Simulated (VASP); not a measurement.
# GaN (Cmm2) in VASP: notebook

The runs below take GaN through single point, with r2SCAN.

All numbers are computed with VASP 6.6.1; they aren't measurements. Logs are shortened: lines on timing, memory, paths and dates and some standing lists are left out, and cuts for length are marked.

### Step 1. The cell of the first run

The structure is orthorhombic, space group Cmm2 (No. 35). Conventional cell: a = 6.374 Å, b = 6.374 Å, c = 4.507 Å, α = 90.00°, β = 90.00°, γ = 90.00°. Within 2.3 Å of Ga (site symmetry mm2) lie 2 N at 1.70 Å. Ga (site symmetry mm2) has 4 N at 1.95 Å within 2.6 Å. Within 2.6 Å of Ga (site symmetry 2) lie 4 N at 1.95 Å. Within 2.6 Å of N (site symmetry m) lie 4 Ga at 1.95 to 2.31 Å. Within 2.3 Å of N (site symmetry m) lie 4 Ga at 1.70 to 1.95 Å.

### Step 2. Single point, r2SCAN (atom 1 (Ga) moved +0.540 Å along Cartesian [0 0 1])

POSCAR reads:

```
GaN
1.0
    4.5070012150      0.0000000000      0.0000000000
    0.0000000000     -4.5070012150      0.0000000000
    0.0000000000      0.0000000000     -4.5070012150
Ga N
4 4
Direct
    0.0000000000      0.5000000000      0.3801864090
    0.5000000000      0.0000000000      0.5000000000
    0.5000000000      0.5000000000      0.0000000000
    0.0000000000      0.0000000000      0.0000000000
    0.7500000000      0.7500000000      0.7500000000
    0.2500000000      0.2500000000      0.7500000000
    0.2500000000      0.7500000000      0.2500000000
    0.7500000000      0.2500000000      0.2500000000
```

INCAR.step1 reads:

```
PREC     = Accurate       # precision mode
ENCUT    = 520            # plane-wave cutoff, eV
ISMEAR   = 0              # smearing method
SIGMA    = 0.05           # smearing width, eV
LREAL    = False          # projectors in reciprocal space
LASPH    = True           # aspherical terms in the spheres
NELM     = 80             # most SCF steps
NBANDS   = 46             # bands
GGA      = PE             # functional
ALGO     = Normal         # electronic algorithm
EDIFF    = 1E-4           # SCF threshold, eV
LWAVE    = True           # write WAVECAR
LCHARG   = False          # write CHGCAR
```

INCAR.step2 reads:

```
PREC     = Accurate       # precision mode
ENCUT    = 520            # plane-wave cutoff, eV
EDIFF    = 1E-6           # SCF threshold, eV
ISMEAR   = 0              # smearing method
SIGMA    = 0.05           # smearing width, eV
LREAL    = False          # projectors in reciprocal space
LASPH    = True           # aspherical terms in the spheres
NELM     = 80             # most SCF steps
ALGO     = Normal         # electronic algorithm
ISIF     = 2              # what is computed and relaxed
LWAVE    = False          # write WAVECAR
LCHARG   = True           # write CHGCAR
METAGGA  = R2SCAN         # meta-GGA
LMIXTAU  = True         
LELF     = True           # ELF
LVHAR    = True         
NBANDS   = 46             # bands
ISTART   = 1
```

KPOINTS reads:

```
regular mesh
0
Gamma
  6 6 6
```

Potentials or basis: VASP PAW PBE potentials, release 64 (Ga_d, N).

Launch:

```sh
> cat potpaw_PBE.64/Ga_d/POTCAR potpaw_PBE.64/N/POTCAR > POTCAR
> cp INCAR.step1 INCAR
> mpirun -np 1 vasp_std > vasp.out
> cp INCAR.step2 INCAR
> mpirun -np 1 vasp_std > vasp.out
```

OUTCAR:

```text
PREC = Accurate
   ENCUT = 520
   EDIFF = 1E-6
   ISMEAR = 0
   LREAL = False
   LASPH = True
   NELM = 80
   ISIF = 2
   METAGGA = R2SCAN
   ISTART = 1

 ion  position               nearest neighbor table
   1  0.000  0.500  0.380-   7 1.70   8 1.70   5 2.31   6 2.31   3 2.83   4 2.83   4 2.83   3 2.83

   2  0.500  0.000  0.500-   5 1.95   6 1.95   7 1.95   8 1.95
   3  0.500  0.500  0.000-   5 1.95   6 1.95   7 1.95   8 1.95   1 2.83   1 2.83
   4  0.000  0.000  0.000-   5 1.95   6 1.95   7 1.95   8 1.95   1 2.83   1 2.83
   5  0.750  0.750  0.750-   2 1.95   3 1.95   4 1.95   1 2.31
   6  0.250  0.250  0.750-   2 1.95   3 1.95   4 1.95   1 2.31
   7  0.250  0.750  0.250-   1 1.70   2 1.95   3 1.95   4 1.95
   8  0.750  0.250  0.250-   1 1.70   2 1.95   3 1.95   4 1.95

  LATTYP: Found a simple cubic cell.
 ALAT       =     4.5070012150

  Lattice vectors:

 A1 = (   4.5070012150,   0.0000000000,   0.0000000000)
 A2 = (   0.0000000000,  -4.5070012150,   0.0000000000)
 A3 = (   0.0000000000,   0.0000000000,  -4.5070012150)

Analysis of symmetry for initial positions (statically):
=====================================================================
 Subroutine PRICEL returns:
 Original cell was already a primitive cell.

 Routine SETGRP: Setting up the symmetry group for a
 simple cubic supercell.

 Subroutine GETGRP returns: Found  4 space group operations
 (whereof  2 operations were pure point group operations)
 out of a pool of 48 trial point group operations.

The static configuration has the point symmetry C_2 .
 The point group associated with its full space group is C_2v.

Analysis of symmetry for dynamics (positions and initial velocities):
=====================================================================
 Subroutine PRICEL returns:
 Original cell was already a primitive cell.

 Routine SETGRP: Setting up the symmetry group for a
 simple cubic supercell.

 Subroutine GETGRP returns: Found  4 space group operations
 (whereof  2 operations were pure point group operations)
 out of a pool of 48 trial point group operations.

The dynamic configuration has the point symmetry C_2 .
 The point group associated with its full space group is C_2v.

 Subroutine INISYM returns: Found  4 space group operations
 (whereof  2 operations are pure point group operations),
 and found     1 'primitive' translations

----------------------------------------------------------------------------------------

                                     Primitive cell

  volume of cell :      91.5510

  direct lattice vectors                    reciprocal lattice vectors
     4.507001215  0.000000000  0.000000000     0.221877020  0.000000000  0.000000000
     0.000000000 -4.507001215  0.000000000     0.000000000 -0.221877020  0.000000000
     0.000000000  0.000000000 -4.507001215     0.000000000  0.000000000 -0.221877020

  length of vectors
     4.507001215  4.507001215  4.507001215     0.221877020  0.221877020  0.221877020

  position of ions in fractional coordinates (direct lattice)
     0.000000000  0.500000000  0.380186409
     0.500000000  0.000000000  0.500000000
     0.500000000  0.500000000  0.000000000
     0.000000000  0.000000000  0.000000000
     0.750000000  0.750000000  0.750000000
     0.250000000  0.250000000  0.750000000
     0.250000000  0.750000000  0.250000000
     0.750000000  0.250000000  0.250000000

  ion indices of the primitive-cell ions
   primitive index   ion index
                 1           1
                 2           2
                 3           3
                 4           4
                 5           5
                 6           6
                 7           7
                 8           8

----------------------------------------------------------------------------------------

 KPOINTS: regular mesh

Automatic generation of k-mesh.
 Grid dimensions read from file:
 generate k-points for:    6    6    6

 Generating k-lattice:

  Cartesian coordinates                     Fractional coordinates (reciprocal lattice)
     0.036979503  0.000000000  0.000000000     0.166666667  0.000000000  0.000000000
     0.000000000 -0.036979503  0.000000000     0.000000000  0.166666667  0.000000000
     0.000000000  0.000000000 -0.036979503     0.000000000  0.000000000  0.166666667

  Length of vectors
     0.036979503  0.036979503  0.036979503

  Shift w.r.t. Gamma in fractional coordinates (k-lattice)
     0.000000000  0.000000000  0.000000000

 Subroutine IBZKPT returns following result:
 ===========================================

 Found     52 irreducible k-points:

 Following reciprocal coordinates:
            Coordinates               Weight
  0.000000  0.000000  0.000000      1.000000
  0.166667  0.000000  0.000000      4.000000
  0.000000  0.000000  0.166667      2.000000
  0.333333  0.000000  0.000000      4.000000
  0.000000  0.000000  0.333333      2.000000
  0.500000  0.000000  0.000000      2.000000
[... 16 lines left out ...]
  0.333333  0.000000  0.500000      4.000000
  0.500000  0.500000  0.000000      1.000000
 [... further k-points ...]
   k-points           NKPTS =     52   k-points in BZ     NKDIM =     52   number of bands    NBANDS=     46
   number of dos      NEDOS =    301   number of ions     NIONS =      8
   total plane-waves  NPLWV =  46656
   dimension x,y,z NGX =    36 NGY =   36 NGZ =   36
   dimension x,y,z NGXF=    72 NGYF=   72 NGZF=   72
   ions per type =               4   4
   NGX,Y,Z   is equivalent  to a cutoff of  13.28, 13.28, 13.28 a.u.
   NGXF,Y,Z  is equivalent  to a cutoff of  26.56, 26.56, 26.56 a.u.
 SYSTEM =  unknown system
   PREC   = accura    normal or accurate (medium, high low for compatibility)
   ISTART =      1    job   : 0-new  1-cont  2-samecut
   ICHARG =      0    charge: 1-file 2-atom 10-const
   ISPIN  =      1    spin polarized calculation?
   LNONCOLLINEAR =      F non collinear calculations
   LSORBIT =      F    spin-orbit coupling
   LASPH  =      T    aspherical Exc in radial PAW
   ENCUT  =  520.0 eV  38.22 Ry    6.18 a.u.   8.38  8.38  8.38*2*pi/ulx,y,z
   NELM   =     80;   NELMIN=  2; NELMDL=  0     # of ELM steps
   EDIFF  = 0.1E-05   stopping-criterion for ELM
   LREAL  =      F    real-space projection
   EDIFFG = 0.1E-04   stopping-criterion for IOM
   NSW    =      0    number of steps for IOM
   IBRION =     -1    ionic relax: 0-MD 1-quasi-New 2-CG
   NFREE  =      0    steps in history (QN), initial steepest desc. (CG)
   ISIF   =      2    stress and relaxation
   ISYM   =      2    0-nonsym 1-usesym 2-fastsym
   POTIM  = 0.5000    time-step for ionic-motion
   TEBEG  =    0.0;   TEEND  =   0.0 temperature during run
   PSTRESS=    0.0 pullay stress
   NELECT =      72.0000    total number of electrons
   NUPDOWN=      -1.0000    fix difference up-down
   EMIN   =  10.00;   EMAX   =-10.00  energy-range for DOS
   EFERMI =   0.00;   METHOD = LEGACY
   ISMEAR =     0;   SIGMA  =   0.05  broadening in eV -4-tet -1-fermi 0-gaus
   EFERMI_NEDOS =   21; number of points for ismear=-14 and -15
   IALGO  =     38    algorithm
   IMIX   =      4    mixing-type and parameters
     AMIX     =   0.40;   BMIX     =  1.00
     AMIX_MAG =   1.60;   BMIX_MAG =  1.00
  volume/ion in A,a.u.               =      11.44        77.23
  Fermi-wavevector in a.u.,A,eV,Ry     =   1.511117  2.855596 31.068543  2.283473
  Thomas-Fermi vector in A             =   2.621216
   LORBIT       =      0    0 simple, 1 ext, 2 COOP (PROOUT), +10 PAW based schemes
   METAGGA = R2SCAN    functional components
   LHFCALC =     F    Hartree Fock is set to
   AEXX    =    0.0000 exact exchange contribution
   IVDW    =     0    specifies the selected vdW correction
   LEPSILON=     F    determine dielectric tensor
   LRPA    =     F    only Hartree local field effects (RPA)
 non-spin polarized calculation
 Gauss-broadening in eV      SIGMA  =   0.05
  energy-cutoff  :      520.00
  volume of cell :       91.55
 maximum number of plane-waves:      2517
 NGX is ok and might be reduce to    36
   NGX = 17   NGY = 17   NGZ = 17

 number of electron      72.0000032 magnetization

 Free energy of the ion-electron system (eV)
  ---------------------------------------------------
  ext. energy  EPLUGINS =         0.00000000
  ---------------------------------------------------
  free energy    TOTEN  =       -85.19923265 eV

  energy without entropy =      -85.19923265  energy(sigma->0) =      -85.19923265

 E-fermi :   5.7088     XC(G=0): -12.6171

 val. band max:        5.4389395670   @ k =   0.0000   0.0000   0.0000
 cond. band min:       6.7835854210   @ k =   0.0000   0.0000   0.0000
 fundamental gap:      1.3446458540
 Fermi energy:         5.7088066233

 k-point     1 :       0.0000    0.0000    0.0000
  band No.  band energies     occupation
      1     -12.6990      2.00000
      2     -11.5266      2.00000
      3     -10.3802      2.00000
      4     -10.0311      2.00000
      5      -9.3369      2.00000
      6      -9.2785      2.00000
[... 38 lines left out ...]
     45      16.3303      0.00000
     46      16.3605      0.00000

 k-point     2 :       0.1667    0.0000    0.0000
  band No.  band energies     occupation
      1     -12.6250      2.00000
      2     -11.5772      2.00000
      3     -10.3405      2.00000
      4     -10.0367      2.00000
      5      -9.3339      2.00000
      6      -9.2741      2.00000
[... 38 lines left out ...]
     45      16.3136      0.00000
     46      16.5311      0.00000

 k-point     3 :       0.0000    0.0000    0.1667
  band No.  band energies     occupation
      1     -12.6589      2.00000
      2     -11.5275      2.00000
      3     -10.3552      2.00000
      4     -10.0287      2.00000
      5      -9.3331      2.00000
      6      -9.2736      2.00000
[... 1018 lines left out ...]
     45      14.6735      0.00000
     46      15.0861      0.00000

 k-point    24 :       0.5000    0.5000    0.0000
  band No.  band energies     occupation
      1     -12.2429      2.00000
      2     -11.7798      2.00000
      3     -10.1139      2.00000
      4     -10.1101      2.00000
      5      -9.3198      2.00000
      6      -9.2900      2.00000
[... 38 lines left out ...]
     45      14.5173      0.00000
     46      15.3447      0.00000

 [... further k-points ...]

------------------------ aborting loop because EDIFF is reached ----------------------------------------

  FORCE on cell =-STRESS in cart. coord.  units (eV):
  Direction    XX          YY          ZZ          XY          YZ          ZX
  --------------------------------------------------------------------------------------
  -------------------------------------------------------------------------------------
  Total        7.1899034      7.1899034     -1.0206197     -5.5030760      0.0000000      0.0000000
  in kB      125.8260645    125.8260645    -17.8612352    -96.3059393      0.0000000      0.0000000
  external PRESSURE =      77.9302979 kB  Pullay stress =       0.0000000 kB

 VOLUME and BASIS-vectors are now :
 -----------------------------------------------------------------------------
  energy-cutoff  :      520.00
  volume of cell :       91.55
      direct lattice vectors                 reciprocal lattice vectors
     4.507001215  0.000000000  0.000000000     0.221877020  0.000000000  0.000000000
     0.000000000 -4.507001215  0.000000000     0.000000000 -0.221877020  0.000000000
     0.000000000  0.000000000 -4.507001215     0.000000000  0.000000000 -0.221877020

 POSITION                                       TOTAL-FORCE (eV/Angst)
 -----------------------------------------------------------------------------------
      0.00000     -2.25350     -1.71350         0.000000      0.000000     -7.707891
      2.25350      0.00000     -2.25350         0.000000      0.000000     -1.693729
      2.25350     -2.25350      0.00000         0.000000      0.000000      2.357052
      0.00000      0.00000      0.00000         0.000000      0.000000      2.357052
      3.38025     -3.38025     -3.38025         0.247082      0.247082      0.560336
      1.12675     -1.12675     -3.38025        -0.247082     -0.247082      0.560336
      1.12675     -3.38025     -1.12675         2.740006     -2.740006      1.783423
      3.38025     -1.12675     -1.12675        -2.740006      2.740006      1.783423
 -----------------------------------------------------------------------------------
    total drift:                                0.000000     -0.000000      0.009197

  FREE ENERGIE OF THE ION-ELECTRON SYSTEM (eV)
  ---------------------------------------------------
  free  energy   TOTEN  =       -85.1992326525 eV

  energy  without entropy=      -85.1992326525  energy(sigma->0) =      -85.19923265
```

Wall time 5.3 min (1 thread of Intel Xeon 6975P-C (Granite Rapids), shared host); peak memory 0.32 GiB.

What came out:

- Free energy: -85.1992 eV
- Pressure: 7.8 GPa
- Largest force: 7.708 eV/Å
- Band gap on the k mesh: 1.34 eV, direct

Forces in eV/Å, atoms in the order of the input:
```
Ga   0.000  0.000 -7.708
Ga   0.000  0.000 -1.694
Ga   0.000  0.000  2.357
Ga   0.000  0.000  2.357
N    0.247  0.247  0.560
N   -0.247 -0.247  0.560
N    2.740 -2.740  1.783
N   -2.740  2.740  1.783
```

Caveat: the cell differs from its parent crystal (atom 1 (Ga) moved +0.540 Å along Cartesian [0 0 1]); the PAW data sets were made with another functional, which shifts forces and pressure a little.

(Part 1 of 2 ends here.)
